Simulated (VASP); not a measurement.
# Tc3Pb (Fm-3m) in VASP: relaxation of cell and atoms with LDA

Aim: the relaxation of cell and atoms of Tc3Pb with LDA.

Everything below comes from runs of VASP 6.6.1. Logs are shortened: lines on timing, memory, paths and dates and some standing lists are left out, and cuts for length are marked.

## (1) The cell of the first run

Symmetry: Fm-3m, No. 225, cubic system. Conventional cell: a = 6.302 Å, b = 6.302 Å, c = 6.302 Å, α = 90.00°, β = 90.00°, γ = 90.00°. Within 3.6 Å of Pb (site symmetry m-3m) lie 14 Tc at 2.73 to 3.15 Å. Tc (site symmetry m-3m) has 8 Tc at 2.73 Å and 6 Pb at 3.15 Å within 3.6 Å. Within 3.6 Å of Tc (site symmetry -43m) lie 4 Pb at 2.73 Å and 10 Tc at 2.73 to 3.15 Å.

## (2) Relaxation of cell and atoms, LDA

INCAR

```
SYSTEM = Tc3Pb
  PREC = Accurate
  ENCUT = 600
  EDIFF = 1E-6
  ISMEAR = 1
  SIGMA = 0.05
  LREAL = .FALSE.
  LASPH = .TRUE.
  NELM = 80
  ALGO = Normal
  ISIF = 3
  LWAVE = .FALSE.
  LCHARG = .FALSE.
  IBRION = 2
  NSW = 80
  EDIFFG = -0.02
```

KPOINTS

```
regular mesh
0
G
  6 6 6
  0 0 0
```

POSCAR

```
Tc3Pb
1.0
    0.0000000000      3.1507741361      3.1507741361
    3.1507741361      0.0000000000      3.1507741361
    3.1507741361      3.1507741361      0.0000000000
Pb Tc
1 3
Direct
    0.0000000000      0.0000000000      0.0000000000
    0.5000000000      0.5000000000      0.5000000000
    0.2500000000      0.2500000000      0.2500000000
    0.7500000000      0.7500000000      0.7500000000
```

Potentials or basis: VASP PAW LDA potentials, release 64 (Pb_d, Tc_pv).

Started as:

```
$ cat potpaw_LDA.64/Pb_d/POTCAR potpaw_LDA.64/Tc_pv/POTCAR > POTCAR
$ mpirun -np 1 vasp_std > vasp.out
```

OUTCAR:

```text
SYSTEM = Tc3Pb
   PREC = Accurate
   ENCUT = 600
   EDIFF = 1E-6
   ISMEAR = 1
   LREAL = .FALSE.
   LASPH = .TRUE.
   NELM = 80
   ISIF = 3
   IBRION = 2
   NSW = 80
   EDIFFG = -0.02

 ion  position               nearest neighbor table
   1  0.000  0.000  0.000-   4 2.73   4 2.73   4 2.73   3 2.73   4 2.73   3 2.73   3 2.73   3 2.73
                             2 3.15   2 3.15   2 3.15   2 3.15   2 3.15   2 3.15
   2  0.500  0.500  0.500-   3 2.73   3 2.73   3 2.73   3 2.73   4 2.73   4 2.73   4 2.73   4 2.73
                             1 3.15   1 3.15   1 3.15   1 3.15   1 3.15   1 3.15
   3  0.250  0.250  0.250-   1 2.73   1 2.73   1 2.73   1 2.73   2 2.73   2 2.73   2 2.73   2 2.73
                             4 3.15   4 3.15   4 3.15   4 3.15   4 3.15   4 3.15
   4  0.750  0.750  0.750-   2 2.73   2 2.73   2 2.73   1 2.73   2 2.73   1 2.73   1 2.73   1 2.73
                             3 3.15   3 3.15   3 3.15   3 3.15   3 3.15   3 3.15

  LATTYP: Found a face centered cubic cell.
 ALAT       =     6.3015482722

  Lattice vectors:

 A1 = (   0.0000000000,   3.1507741361,   3.1507741361)
 A2 = (   3.1507741361,   0.0000000000,   3.1507741361)
 A3 = (   3.1507741361,   3.1507741361,   0.0000000000)

Analysis of symmetry for initial positions (statically):
=====================================================================
 Subroutine PRICEL returns:
 Original cell was already a primitive cell.

 Routine SETGRP: Setting up the symmetry group for a
 face centered cubic supercell.

 Subroutine GETGRP returns: Found 48 space group operations
 (whereof 48 operations were pure point group operations)
 out of a pool of 48 trial point group operations.

The static configuration has the point symmetry O_h .

Analysis of symmetry for dynamics (positions and initial velocities):
=====================================================================
 Subroutine PRICEL returns:
 Original cell was already a primitive cell.

 Routine SETGRP: Setting up the symmetry group for a
 face centered cubic supercell.

 Subroutine GETGRP returns: Found 48 space group operations
 (whereof 48 operations were pure point group operations)
 out of a pool of 48 trial point group operations.

The dynamic configuration has the point symmetry O_h .

 Subroutine INISYM returns: Found 48 space group operations
 (whereof 48 operations are pure point group operations),
 and found     1 'primitive' translations

----------------------------------------------------------------------------------------

                                     Primitive cell

  volume of cell :      62.5578

  direct lattice vectors                    reciprocal lattice vectors
     0.000000000  3.150774136  3.150774136    -0.158691159  0.158691159  0.158691159
     3.150774136  0.000000000  3.150774136     0.158691159 -0.158691159  0.158691159
     3.150774136  3.150774136  0.000000000     0.158691159  0.158691159 -0.158691159

  length of vectors
     4.455867515  4.455867515  4.455867515     0.274861150  0.274861150  0.274861150

  position of ions in fractional coordinates (direct lattice)
     0.000000000  0.000000000  0.000000000
     0.500000000  0.500000000  0.500000000
     0.250000000  0.250000000  0.250000000
     0.750000000  0.750000000  0.750000000

  ion indices of the primitive-cell ions
   primitive index   ion index
                 1           1
                 2           2
                 3           3
                 4           4

----------------------------------------------------------------------------------------

 KPOINTS: regular mesh

Automatic generation of k-mesh.
 Grid dimensions read from file:
 generate k-points for:    6    6    6

 Generating k-lattice:

  Cartesian coordinates                     Fractional coordinates (reciprocal lattice)
    -0.026448527  0.026448527  0.026448527     0.166666667  0.000000000  0.000000000
     0.026448527 -0.026448527  0.026448527     0.000000000  0.166666667  0.000000000
     0.026448527  0.026448527 -0.026448527     0.000000000  0.000000000  0.166666667

  Length of vectors
     0.045810192  0.045810192  0.045810192

  Shift w.r.t. Gamma in fractional coordinates (k-lattice)
     0.000000000  0.000000000  0.000000000

 Subroutine IBZKPT returns following result:
 ===========================================

 Found     16 irreducible k-points:

 Following reciprocal coordinates:
            Coordinates               Weight
  0.000000  0.000000  0.000000      1.000000
  0.166667  0.000000  0.000000      8.000000
  0.333333  0.000000  0.000000      8.000000
  0.500000  0.000000  0.000000      4.000000
  0.166667  0.166667  0.000000      6.000000
  0.333333  0.166667  0.000000     24.000000
[... 8 lines left out ...]
 -0.333333  0.333333  0.166667     24.000000
 -0.333333  0.500000  0.166667     12.000000
   k-points           NKPTS =     16   k-points in BZ     NKDIM =     16   number of bands    NBANDS=     31
   number of dos      NEDOS =    301   number of ions     NIONS =      4
   total plane-waves  NPLWV =  46656
   dimension x,y,z NGX =    36 NGY =   36 NGZ =   36
   dimension x,y,z NGXF=    72 NGYF=   72 NGZF=   72
   ions per type =               1   3
   NGX,Y,Z   is equivalent  to a cutoff of  13.43, 13.43, 13.43 a.u.
   NGXF,Y,Z  is equivalent  to a cutoff of  26.86, 26.86, 26.86 a.u.
 SYSTEM =  Tc3Pb
   PREC   = accura    normal or accurate (medium, high low for compatibility)
   ISTART =      0    job   : 0-new  1-cont  2-samecut
   ICHARG =      2    charge: 1-file 2-atom 10-const
   ISPIN  =      1    spin polarized calculation?
   LNONCOLLINEAR =      F non collinear calculations
   LSORBIT =      F    spin-orbit coupling
   LASPH  =      T    aspherical Exc in radial PAW
   ENCUT  =  600.0 eV  44.10 Ry    6.64 a.u.   8.90  8.90  8.90*2*pi/ulx,y,z
   NELM   =     80;   NELMIN=  2; NELMDL= -5     # of ELM steps
   EDIFF  = 0.1E-05   stopping-criterion for ELM
   LREAL  =      F    real-space projection
   EDIFFG = -.2E-01   stopping-criterion for IOM
   NSW    =     80    number of steps for IOM
   IBRION =      2    ionic relax: 0-MD 1-quasi-New 2-CG
   NFREE  =      1    steps in history (QN), initial steepest desc. (CG)
   ISIF   =      3    stress and relaxation
   ISYM   =      2    0-nonsym 1-usesym 2-fastsym
   POTIM  = 0.5000    time-step for ionic-motion
   TEBEG  =    0.0;   TEEND  =   0.0 temperature during run
   PSTRESS=    0.0 pullay stress
   NELECT =      53.0000    total number of electrons
   NUPDOWN=      -1.0000    fix difference up-down
   EMIN   =  10.00;   EMAX   =-10.00  energy-range for DOS
   EFERMI =   0.00;   METHOD = LEGACY
   ISMEAR =     1;   SIGMA  =   0.05  broadening in eV -4-tet -1-fermi 0-gaus
   EFERMI_NEDOS =   21; number of points for ismear=-14 and -15
   IALGO  =     38    algorithm
   IMIX   =      4    mixing-type and parameters
     AMIX     =   0.40;   BMIX     =  1.00
     AMIX_MAG =   1.60;   BMIX_MAG =  1.00
  volume/ion in A,a.u.               =      15.64       105.54
  Fermi-wavevector in a.u.,A,eV,Ry     =   1.549076  2.927330 32.649055  2.399638
  Thomas-Fermi vector in A             =   2.653935
   LORBIT       =      0    0 simple, 1 ext, 2 COOP (PROOUT), +10 PAW based schemes
   GGA     = CA    functional components
   LHFCALC =     F    Hartree Fock is set to
   AEXX    =    0.0000 exact exchange contribution
   IVDW    =     0    specifies the selected vdW correction
   LEPSILON=     F    determine dielectric tensor
   LRPA    =     F    only Hartree local field effects (RPA)
 conjugate gradient relaxation of ions
 non-spin polarized calculation
 Methfessel and Paxton  Order N= 1 SIGMA  =   0.05
  energy-cutoff  :      600.00
  volume of cell :       62.56
 maximum number of plane-waves:      2100
   NGX = 17   NGY = 17   NGZ = 17

--------------------------------------- Ionic step        1  -------------------------------------------

 number of electron      52.9999994 magnetization

 Free energy of the ion-electron system (eV)
  ---------------------------------------------------
  ext. energy  EPLUGINS =         0.00000000
  ---------------------------------------------------
  free energy    TOTEN  =       -36.97315670 eV

  energy without entropy =      -36.97232473  energy(sigma->0) =      -36.97287938

------------------------ aborting loop because EDIFF is reached ----------------------------------------

  FORCE on cell =-STRESS in cart. coord.  units (eV):
  Direction    XX          YY          ZZ          XY          YZ          ZX
  --------------------------------------------------------------------------------------
  -------------------------------------------------------------------------------------
  Total        0.1751233      0.1751233      0.1751233     -0.0000000     -0.0000000     -0.0000000
  in kB        4.4851054      4.4851054      4.4851054     -0.0000000     -0.0000000     -0.0000000
  external PRESSURE =       4.4851054 kB  Pullay stress =       0.0000000 kB
[... 61 lines left out ...]
  energy  without entropy=      -36.9714970050  energy(sigma->0) =      -36.97203058

--------------------------------------- Ionic step        3  -------------------------------------------

 number of electron      52.9999995 magnetization

 Free energy of the ion-electron system (eV)
  ---------------------------------------------------
  ext. energy  EPLUGINS =         0.00000000
  ---------------------------------------------------
  free energy    TOTEN  =       -36.97331534 eV

  energy without entropy =      -36.97249440  energy(sigma->0) =      -36.97304170

 E-fermi :  12.6553     XC(G=0): -13.6208

 val. band max:       12.6510977044   @ k =   0.1667   0.1667   0.0000
 cond. band min:      12.6564666975   @ k =  -0.3333   0.1667   0.0000
 fundamental gap:      0.0053689931
 Fermi energy:        12.6553457621

 k-point     1 :       0.0000    0.0000    0.0000
  band No.  band energies     occupation
      1     -26.5065      2.00000
      2     -26.5065      2.00000
      3     -26.5065      2.00000
      4     -25.9179      2.00000
      5     -25.9179      2.00000
      6     -25.9179      2.00000
[... 564 lines left out ...]
  FREE ENERGIE OF THE ION-ELECTRON SYSTEM (eV)
  ---------------------------------------------------
  free  energy   TOTEN  =       -36.9733153411 eV

  energy  without entropy=      -36.9724944033  energy(sigma->0) =      -36.97304170

 reached required accuracy - stopping structural energy minimisation
```

It took 2.3 min on 1 thread of Oxide Virtual Turin-like, shared host; peak memory 0.16 GiB.

Results:

```
Free energy                           : -36.9733 eV
Relaxed volume                        : 15.67 Å³/atom
Relaxed cell                          : a = 4.458 Å, b = 4.458 Å, c = 4.458 Å, α = 60.00°, β = 60.00°, γ = 60.00°
Space group after relaxing (to 0.1 Å) : Fm-3m (No. 225)
Energy gained by relaxing             : 0.0 meV/atom
Ionic steps                           : 3
Pressure after relaxing               : 0.0 GPa
Band gap on the k mesh                : zero (an odd number of electrons rules out a gap without spin polarisation)
```

Step by step:
| step | energy change (eV) | largest force (eV/Å) | pressure (GPa) | volume (Å³) |
| --- | --- | --- | --- | --- |
| 1 | 0.0000 | 0.0000 | 0.45 | 62.56 |
| 2 | 0.0009 | 0.0000 | -1.12 | 62.96 |
| 3 | -0.0002 | 0.0000 | -0.01 | 62.67 |

Final structure:
```yaml
crystal:
  lattice:
    - [0.00000, 3.15263, 3.15263]
    - [3.15263, 0.00000, 3.15263]
    - [3.15263, 3.15263, 0.00000]
  atoms:
    - { symbol: Pb, position: [0.00000, 0.00000, 0.00000] }
    - { symbol: Tc, position: [0.50000, 0.50000, 0.50000] }
    - { symbol: Tc, position: [0.25000, 0.25000, 0.25000] }
    - { symbol: Tc, position: [0.75000, 0.75000, 0.75000] }
```

Caveat: spin-orbit coupling is left out, which moves the levels of the heavy elements.
